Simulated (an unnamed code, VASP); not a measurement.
## ZnS in VASP and in the unnamed code

```
Zn S
1.0
     3.81100    0.03811    0.03811
    -1.87250    3.28137    0.01395
     0.06234    0.06234    6.23400
Zn S
2 2
Direct
  0.33333 0.66667 0.00000
  0.66667 0.33333 0.50000
  0.33333 0.66667 0.38500
  0.66667 0.33333 0.88500
```

Change from the starting cell: equal xy, yz and zx shear strains of +2 %.

Alike in both runs: task single point; functional PBEsol; k mesh 8 × 8 × 5; occupations fermi-dirac, width 0.03 eV; no spin polarisation.

```csv
,VASP,unnamed code
version,VASP 6.6.1,unnamed code
potentials or method,"VASP PAW PBE potentials, release 64 (Zn, S), cutoff 520 eV","all-electron LAPW, scalar-relativistic"
```

VASP gave:

- gap on the k mesh at the Fermi level (eV): 2.07
- pressure (GPa): -1.0
- traceless stress, the component that is largest in VASP (GPa): -1.26
- rms of the force components (eV/Å): 0.200

What did the unnamed code give for the same quantities?

gap on the k mesh at the Fermi level (eV): 2.07; pressure (GPa): -1.2; traceless stress, the component that is largest in VASP (GPa): -1.24; rms of the force components (eV/Å): 0.199.

VASP's potentials were made for PBE, not for PBEsol. Atom by atom the forces differ by 0.002 eV/Å (rms over components). The unnamed code ran all-electron here, and VASP with PAW potentials.

How long it took:

|  | VASP | unnamed code |
| --- | --- | --- |
| wall time | not given | 174 s |
| run on | 1 core | 1 thread |
| processor | Intel Xeon 6975P-C (Granite Rapids) | Intel Xeon Platinum 8488C (Sapphire Rapids) |
| launch command | `mpirun -np 1 vasp_std > vasp.out` | `dft run input.yaml --threads 1 --pin off --max-ram 6144MiB --backend cpu --events-out ev --progress --plain --runs-dir out` |

Each run was timed once on a host shared with other jobs, which can slow it. A run may also have computed things that aren't shown. The unnamed code was a development build. These times show the scale of the cost.
